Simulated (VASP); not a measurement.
Wanted: the native input for a VASP 6.6.1 run.

```
Task                   : single point
Functional             : PBEsol
Potentials or basis    : VASP PAW PBE potentials, release 64 (Co, O)
Cutoff                 : 520 eV
k mesh                 : 16 × 16 × 8
Occupations            : gaussian, width 0.05 eV
Spin                   : collinear spin, antiferromagnetic start
Starting moments       : [3.0, -3.0, 0.0, 0.0] μB
Hubbard terms          : Co d U = 7.0 eV
Dipole correction      : no
Further INCAR settings : ALGO = Normal; EDIFF = 1e-07; NBANDS = 27
```

The structure of CoO lies in POSCAR:

```
CoO
1.0
    2.5724608895      0.0000000000      0.0000000000
    0.0000000000      2.5724608895      0.0000000000
    0.0000000000      0.0000000000      5.1449217790
Co O
2 2
Direct
    0.0000000000      0.0000000000      0.0000000000
    0.0000000000      0.0000000000      0.5000000000
    0.5000000000      0.5000000000      0.2500000000
    0.5000000000      0.5000000000      0.7500000000
```

One way to write it, as run:

INCAR

```
ALGO = Normal
EDIFF = 1E-7
ENCUT = 520
GGA = PS
ISIF = 2
ISMEAR = 0
ISPIN = 2
LASPH = True
LCHARG = True
LDAU = True
LDAUJ = 0 0
LDAUL = 2 -1
LDAUPRINT = 1
LDAUTYPE = 2
LDAUU = 7 0
LELF = True
LMAXMIX = 4
LORBIT = 11
LREAL = False
LVHAR = True
LWAVE = False
MAGMOM = 3 -3 0 0
NBANDS = 27
NELM = 150
PREC = Accurate
SIGMA = 0.05
```

KPOINTS

```
k-points
0
Gamma
  16 16 8
```

Potentials or basis: VASP PAW PBE potentials, release 64 (Co, O).

Run with:

```sh
$ cat potpaw_PBE.64/Co/POTCAR potpaw_PBE.64/O/POTCAR > POTCAR
$ mpirun -np 1 vasp_std > vasp.out
```

It gave:

| Item | Value |
| --- | --- |
| Pressure | 2.9 GPa |
| Band gap on the k mesh | 2.29 eV |
| Net moment | 0.00 μB per cell |
| Site moments | Co +2.76, -2.76; O +0.00 μB |
| Valence electrons inside the program's atomic spheres | Co 7.90; O 4.99 |

Caveat: the PAW data sets were made with another functional, which shifts forces and pressure a little.

Wall time 14 min on 1 thread of AMD EPYC 7R43 64-Core Processor (Zen 3), on a shared host, peak memory 0.34 GiB.
